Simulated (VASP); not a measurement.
Wanted: the native input for a VASP 6.6.1 run.

```yaml
Task: single point
Functional: PBE
Potentials_or_basis: VASP PAW PBE potentials, release 64 (Fe, Te, Ag, S)
Cutoff: 600 eV
k_mesh: 4 × 4 × 4
Occupations: methfessel-paxton, width 0.01 eV
Spin: no spin polarisation
Dipole_correction: no
Further_INCAR_settings: ALGO = Normal; EDIFF = 1e-06; NBANDS = 40
```

The structure of FeAg2TeS4 lies in POSCAR:

```
FeAg2TeS4
1.0
    0.0000000000      5.7637790000      0.0000000000
    5.7637790000      0.0000000000      0.0000000000
    2.8818890000      2.8818890000     -5.5027020000
Fe Te Ag S
1 1 2 4
Direct
    0.0000000000      0.0000000000      0.0000000000
    0.5000000000      0.5000000000      0.0000000000
    0.2500000000      0.7500000000      0.5000000000
    0.7500000000      0.2500000000      0.5000000000
    0.3770000000      0.3770000000      0.7360000000
    0.6230000000      0.1130000000      0.2640000000
    0.8870000000      0.8870000000      0.7360000000
    0.1130000000      0.6230000000      0.2640000000
```

The input as run:

INCAR

```
SYSTEM = FeAg2TeS4
PREC = Accurate ; ENCUT = 600
EDIFF = 1E-6 ; ISMEAR = 1
SIGMA = 0.01 ; LREAL = .FALSE.
LASPH = .TRUE. ; NELM = 120
ALGO = Normal ; ISIF = 2
LWAVE = .FALSE. ; LCHARG = .TRUE.
GGA = PE ; LELF = .TRUE.
LVHAR = .TRUE. ; NBANDS = 40
GGA_COMPAT = .FALSE.
```

KPOINTS

```
Automatic mesh
0
G
  4 4 4
  0 0 0
```

Potentials or basis: VASP PAW PBE potentials, release 64 (Fe, Te, Ag, S).

The run is started by

```console
$ cat potpaw_PBE.64/Fe/POTCAR potpaw_PBE.64/Te/POTCAR potpaw_PBE.64/Ag/POTCAR potpaw_PBE.64/S/POTCAR > POTCAR
$ mpirun -np 1 vasp_std > vasp.out
```

Results of the run:

| Property | Result |
| --- | --- |
| Pressure | 1.3 GPa |
| Largest force | 2.449 eV/Å |
| Band gap on the k mesh | zero (bands 30 and 31 overlap by 0.35 eV) |

Caveat: spin-orbit coupling is left out, which moves the levels of the heavy elements; the run has no spin polarisation; forces of over 1 eV/Å act on the atoms, so gaps and moduli don't describe the material at rest.

Wall time 5.3 min on 1 thread of Intel Xeon 8259CL, with other jobs on the host, peak memory 0.43 GiB.
